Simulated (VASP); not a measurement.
# CdH2 (R-3m) in VASP: further runs, part 2 of 2

VASP 6.6.1. Earlier steps stand in the parts before.

### 3 Relaxation of cell and atoms, PBE

This run uses another cell than the first one, of 7.69 Å³/atom.

The input, INCAR:

```
PREC = Accurate ; ENCUT = 600
EDIFF = 1E-6 ; ISMEAR = 0
SIGMA = 0.1 ; LREAL = F
LASPH = T ; NELM = 100
ALGO = Normal ; ISIF = 3
LWAVE = F ; LCHARG = F
GGA = PE ; IBRION = 2
NSW = 90 ; EDIFFG = -0.0325
```

The input, KPOINTS:

```
regular mesh
0
Gamma
  6 6 6
```

The input, POSCAR:

```
CdH2
1.0
    1.6674371814      0.9626953055      2.3955649839
   -1.6674371814      0.9626953055      2.3955649839
    0.0000000000     -1.9253906110      2.3955649839
Cd H
1 2
Direct
    0.0000000000      0.0000000000      0.0000000000
    0.2500000000      0.2500000000      0.2500000000
    0.7500000000      0.7500000000      0.7500000000
```

Potentials or basis: VASP PAW PBE potentials, release 64 (Cd, H).

The run is started by

```bash
> cat potpaw_PBE.64/Cd/POTCAR potpaw_PBE.64/H/POTCAR > POTCAR
> mpirun -np 1 vasp_std > vasp.out
```

OUTCAR:

```text
PREC = Accurate
   ENCUT = 600
   EDIFF = 1E-6
   ISMEAR = 0
   LREAL = F
   LASPH = T
   NELM = 100
   ISIF = 3
   GGA = PE
   IBRION = 2
   NSW = 90
   EDIFFG = -0.0325

 ion  position               nearest neighbor table
   1  0.000  0.000  0.000-   2 1.80   3 1.80   3 2.02   2 2.02   3 2.02   3 2.02   2 2.02   2 2.02

   2  0.250  0.250  0.250-   1 1.80   1 2.02   1 2.02   1 2.02
   3  0.750  0.750  0.750-   1 1.80   1 2.02   1 2.02   1 2.02

  LATTYP: Found a trigonal (rhomboedric) cell.
 ALAT       =     3.0734118821
 COS(alpha) =     0.4113089590

  Lattice vectors:

 A1 = (   1.6674371814,   0.9626953055,   2.3955649839)
 A2 = (  -1.6674371814,   0.9626953055,   2.3955649839)
 A3 = (   0.0000000000,  -1.9253906110,   2.3955649839)

Analysis of symmetry for initial positions (statically):
=====================================================================
 Subroutine PRICEL returns:
 Original cell was already a primitive cell.

 Routine SETGRP: Setting up the symmetry group for a
 trigonal (rhombohedral) supercell.

 Subroutine GETGRP returns: Found 12 space group operations
 (whereof 12 operations were pure point group operations)
 out of a pool of 12 trial point group operations.

The static configuration has the point symmetry D_3d.

Analysis of symmetry for dynamics (positions and initial velocities):
=====================================================================
 Subroutine PRICEL returns:
 Original cell was already a primitive cell.

 Routine SETGRP: Setting up the symmetry group for a
 trigonal (rhombohedral) supercell.

 Subroutine GETGRP returns: Found 12 space group operations
 (whereof 12 operations were pure point group operations)
 out of a pool of 12 trial point group operations.

The dynamic configuration has the point symmetry D_3d.

 Subroutine INISYM returns: Found 12 space group operations
 (whereof 12 operations are pure point group operations),
 and found     1 'primitive' translations

----------------------------------------------------------------------------------------

                                     Primitive cell

  volume of cell :      23.0727

  direct lattice vectors                    reciprocal lattice vectors
     1.667437181  0.962695306  2.395564984     0.299861371  0.173125044  0.139146020
    -1.667437181  0.962695306  2.395564984    -0.299861371  0.173125044  0.139146020
     0.000000000 -1.925390611  2.395564984     0.000000000 -0.346250087  0.139146020

  length of vectors
     3.073411882  3.073411882  3.073411882     0.373163152  0.373163152  0.373163152

  position of ions in fractional coordinates (direct lattice)
     0.000000000  0.000000000  0.000000000
     0.250000000  0.250000000  0.250000000
     0.750000000  0.750000000  0.750000000

  ion indices of the primitive-cell ions
   primitive index   ion index
                 1           1
                 2           2
                 3           3

----------------------------------------------------------------------------------------

 KPOINTS: regular mesh

Automatic generation of k-mesh.
 Grid dimensions read from file:
 generate k-points for:    6    6    6

 Generating k-lattice:

  Cartesian coordinates                     Fractional coordinates (reciprocal lattice)
     0.049976895  0.028854174  0.023191003     0.166666667  0.000000000  0.000000000
    -0.049976895  0.028854174  0.023191003     0.000000000  0.166666667  0.000000000
     0.000000000 -0.057708348  0.023191003     0.000000000  0.000000000  0.166666667

  Length of vectors
     0.062193859  0.062193859  0.062193859

  Shift w.r.t. Gamma in fractional coordinates (k-lattice)
     0.000000000  0.000000000  0.000000000

 Subroutine IBZKPT returns following result:
 ===========================================

 Found     32 irreducible k-points:

 Following reciprocal coordinates:
            Coordinates               Weight
  0.000000  0.000000  0.000000      1.000000
  0.166667 -0.000000  0.000000      6.000000
  0.333333 -0.000000  0.000000      6.000000
  0.500000  0.000000  0.000000      3.000000
  0.166667  0.166667  0.000000      6.000000
  0.333333  0.166667  0.000000     12.000000
[... 16 lines left out ...]
  0.500000  0.500000  0.166667      6.000000
 -0.333333  0.500000  0.166667     12.000000
 [... further k-points ...]
   k-points           NKPTS =     32   k-points in BZ     NKDIM =     32   number of bands    NBANDS=     11
   number of dos      NEDOS =    301   number of ions     NIONS =      3
   total plane-waves  NPLWV =  21952
   dimension x,y,z NGX =    28 NGY =   28 NGZ =   28
   dimension x,y,z NGXF=    56 NGYF=   56 NGZF=   56
   ions per type =               1   2
   NGX,Y,Z   is equivalent  to a cutoff of  15.15, 15.15, 15.15 a.u.
   NGXF,Y,Z  is equivalent  to a cutoff of  30.29, 30.29, 30.29 a.u.
 SYSTEM =  unknown system
   PREC   = accura    normal or accurate (medium, high low for compatibility)
   ISTART =      0    job   : 0-new  1-cont  2-samecut
   ICHARG =      2    charge: 1-file 2-atom 10-const
   ISPIN  =      1    spin polarized calculation?
   LNONCOLLINEAR =      F non collinear calculations
   LSORBIT =      F    spin-orbit coupling
   LASPH  =      T    aspherical Exc in radial PAW
   ENCUT  =  600.0 eV  44.10 Ry    6.64 a.u.   6.14  6.14  6.14*2*pi/ulx,y,z
   NELM   =    100;   NELMIN=  2; NELMDL= -5     # of ELM steps
   EDIFF  = 0.1E-05   stopping-criterion for ELM
   LREAL  =      F    real-space projection
   EDIFFG = -.3E-01   stopping-criterion for IOM
   NSW    =     90    number of steps for IOM
   IBRION =      2    ionic relax: 0-MD 1-quasi-New 2-CG
   NFREE  =      1    steps in history (QN), initial steepest desc. (CG)
   ISIF   =      3    stress and relaxation
   ISYM   =      2    0-nonsym 1-usesym 2-fastsym
   POTIM  = 0.5000    time-step for ionic-motion
   TEBEG  =    0.0;   TEEND  =   0.0 temperature during run
   PSTRESS=    0.0 pullay stress
   NELECT =      14.0000    total number of electrons
   NUPDOWN=      -1.0000    fix difference up-down
   EMIN   =  10.00;   EMAX   =-10.00  energy-range for DOS
   EFERMI =   0.00;   METHOD = LEGACY
   ISMEAR =     0;   SIGMA  =   0.10  broadening in eV -4-tet -1-fermi 0-gaus
   EFERMI_NEDOS =   21; number of points for ismear=-14 and -15
   IALGO  =     38    algorithm
   IMIX   =      4    mixing-type and parameters
     AMIX     =   0.40;   BMIX     =  1.00
     AMIX_MAG =   1.60;   BMIX_MAG =  1.00
  volume/ion in A,a.u.               =       7.69        51.90
  Fermi-wavevector in a.u.,A,eV,Ry     =   1.385963  2.619090 26.135345  1.920894
  Thomas-Fermi vector in A             =   2.510324
   LORBIT       =      0    0 simple, 1 ext, 2 COOP (PROOUT), +10 PAW based schemes
   GGA     = PE    functional components
   LHFCALC =     F    Hartree Fock is set to
   AEXX    =    0.0000 exact exchange contribution
   IVDW    =     0    specifies the selected vdW correction
   LEPSILON=     F    determine dielectric tensor
   LRPA    =     F    only Hartree local field effects (RPA)
 conjugate gradient relaxation of ions
 non-spin polarized calculation
 Gauss-broadening in eV      SIGMA  =   0.10
  energy-cutoff  :      600.00
  volume of cell :       23.07
 maximum number of plane-waves:       790
 NGX is ok and might be reduce to    28

--------------------------------------- Ionic step        1  -------------------------------------------

 number of electron      14.0000001 magnetization

 Free energy of the ion-electron system (eV)
  ---------------------------------------------------
  ext. energy  EPLUGINS =         0.00000000
  ---------------------------------------------------
  free energy    TOTEN  =        -4.70119914 eV

  energy without entropy =       -4.69939915  energy(sigma->0) =       -4.70029914

------------------------ aborting loop because EDIFF is reached ----------------------------------------

  FORCE on cell =-STRESS in cart. coord.  units (eV):
  Direction    XX          YY          ZZ          XY          YZ          ZX
  --------------------------------------------------------------------------------------
  -------------------------------------------------------------------------------------
  Total        6.6151296      6.6151296      7.8955019      0.0000000     -0.0000000     -0.0000000
  in kB      459.3581173    459.3581173    548.2678503      0.0000000     -0.0000000     -0.0000000
  external PRESSURE =     488.9946950 kB  Pullay stress =       0.0000000 kB
[... 773 lines left out ...]
  band No.  band energies     occupation
      1      -9.3399      2.00000
      2      -8.5480      2.00000
      3      -8.5047      2.00000
      4      -8.4365      2.00000
      5      -8.2331      2.00000
      6      -3.5056      2.00000
      7      -2.9543      2.00000
      8       2.2124      0.00000
      9       2.9288      0.00000
     10       6.6415      0.00000
     11       7.2554      0.00000

 [... further k-points ...]

[... ionic steps 4 to 41 ...]

--------------------------------------- Ionic step       42  -------------------------------------------

 number of electron      14.0000007 magnetization

------------------------ aborting loop because EDIFF is reached ----------------------------------------
[... 69 lines left out ...]
--------------------------------------- Ionic step       44  -------------------------------------------

 number of electron      14.0000007 magnetization

 Free energy of the ion-electron system (eV)
  ---------------------------------------------------
  ext. energy  EPLUGINS =         0.00000000
  ---------------------------------------------------
  free energy    TOTEN  =        -6.32950519 eV

  energy without entropy =       -6.32950519  energy(sigma->0) =       -6.32950519

 E-fermi :   0.0312     XC(G=0):  -8.7815

 val. band max:       -0.3828844204   @ k =   0.5000   0.5000   0.5000
 cond. band min:       1.2481149450   @ k =   0.5000   0.5000   0.0000
 fundamental gap:      1.6309993654
 Fermi energy:         0.0312097878
[... 366 lines left out ...]
  FREE ENERGIE OF THE ION-ELECTRON SYSTEM (eV)
  ---------------------------------------------------
  free  energy   TOTEN  =        -6.3295051918 eV

  energy  without entropy=       -6.3295051918  energy(sigma->0) =       -6.32950519

 reached required accuracy - stopping structural energy minimisation
```

CONTCAR:

```text
CdH2
   1.00000000000000
     2.3863294441782883    1.3777479468715246    2.1062747628259464
    -2.3863294441782883    1.3777479468715246    2.1062747628259464
    -0.0000000000000002   -2.7554958937430487    2.1062747628259464
  Cd              H
     1     2
Direct
     0.0000000000000000    0.0000000000000000    0.0000000000000000
     0.2735427151993722    0.2735427151993722    0.2735427151993721
     0.7264572848006279    0.7264572848006279    0.7264572848006279

  0.00000000E+00  0.00000000E+00  0.00000000E+00
  0.00000000E+00  0.00000000E+00  0.00000000E+00
  0.00000000E+00  0.00000000E+00  0.00000000E+00
```

Wall time 5.1 min (1 thread of Oxide Virtual Turin-like, shared host); peak memory 0.13 GiB.

What came out:

```yaml
Free_energy: -6.3295 eV
Relaxed_volume: 13.85 Å³/atom
Relaxed_cell: a = 3.468 Å, b = 3.468 Å, c = 3.468 Å, α = 86.95°, β = 86.95°, γ = 86.95°
Space_group_after_relaxing_to_0.1_Å: R-3m (No. 166)
Energy_gained_by_relaxing: 542.8 meV/atom
Ionic_steps: 44
Pressure_after_relaxing: -0.1 GPa
Band_gap_on_the_k_mesh: 1.63 eV (least direct gap 3.20 eV)
```

Stress tensor (GPa, compression positive):
```
-0.12  0.00  0.00
 0.00 -0.12  0.00
 0.00  0.00  0.06
```

The path:
```csv
step,energy change (eV),largest force (eV/Å),pressure (GPa),volume (Å³)
1,0.0000,0.7118,48.90,23.07
3,-1.1342,0.1323,-1.50,34.10
5,-1.1394,0.1015,0.53,32.96
7,-1.1578,0.0923,0.53,33.29
9,-1.3371,0.2625,4.58,34.53
11,-1.3512,0.2488,4.45,34.60
13,-1.3594,0.4009,5.48,34.71
15,-1.3600,0.5381,6.35,34.82
17,-1.3654,0.6568,6.99,35.12
19,-1.3666,0.7461,7.45,35.33
21,-1.3869,0.7262,6.95,35.83
23,-1.4613,0.6663,5.09,38.12
25,-1.5434,0.7442,1.92,47.88
27,-1.5777,0.2682,0.52,46.19
29,-1.5814,0.1241,-0.13,46.35
31,-1.5935,0.1228,-0.22,46.06
33,-1.6161,0.1764,-0.09,44.70
35,-1.6201,0.0301,-0.96,44.48
37,-1.6268,0.0397,-0.52,42.65
39,-1.6282,0.0349,-0.27,41.63
41,-1.6282,0.0352,-0.17,41.49
43,-1.6282,0.0232,0.07,41.54
44,-1.6283,0.0017,-0.06,41.55
```

Final structure:
```
Cd H
1.0
     2.38633    1.37775    2.10627
    -2.38633    1.37775    2.10627
     0.00000   -2.75550    2.10627
Cd H
1 2
Direct
  0.00000 0.00000 0.00000
  0.27354 0.27354 0.27354
  0.72646 0.72646 0.72646
```

Caveat: the volume moved by over 15 % at a fixed basis, so the end points are rough. A k mesh can miss the band edges.
